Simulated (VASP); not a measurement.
Be: single point with BLYP+D3(BJ)

Crystal: Be.

```
Be
1.0
     2.28530    0.00000    0.00000
    -1.14265    1.97913    0.00000
     0.00000    0.00000    3.58420
Be
2
Direct
  0.66667 0.33333 0.75000
  0.33333 0.66667 0.25000
```

| Quantity | Value |
| --- | --- |
| Program | VASP 6.6.1 |
| Task | single point |
| Functional | BLYP |
| Dispersion | D3(BJ) |
| Potentials or basis | VASP PAW PBE potentials, release 64 (Be) |
| Cutoff | 520 eV |
| k mesh | 13 × 13 × 8 |
| Occupations | fermi-dirac, width 0.1 eV |
| Spin | non-collinear spin, zero start, spin-orbit coupling |
| Starting moments | [[0.0, 0.0, 0.0], [0.0, 0.0, 0.0]] μB |

```json
{"Pressure": "-17.3 GPa", "Net moment": "0.00 μB per cell", "Valence electrons inside the program's atomic spheres": "Be 1.14", "Dispersion energy per atom": "-0.714 eV"}
```

Stress tensor (GPa, compression positive):
```
-16.17   0.00   0.00
  0.00 -16.17   0.00
  0.00   0.00 -19.48
```

Moments on the atoms (μB; x, y, z):
```
Be  0.00 0.00 0.00
Be  0.00 0.00 0.00
```

Wall time 26 s on 1 thread of Intel(R) Xeon(R) 6975P-C (Granite Rapids), on a shared host, peak memory 0.19 GiB.

Caveat: the cell stands under tension; the PAW data sets were made with another functional, which shifts forces and pressure a little.
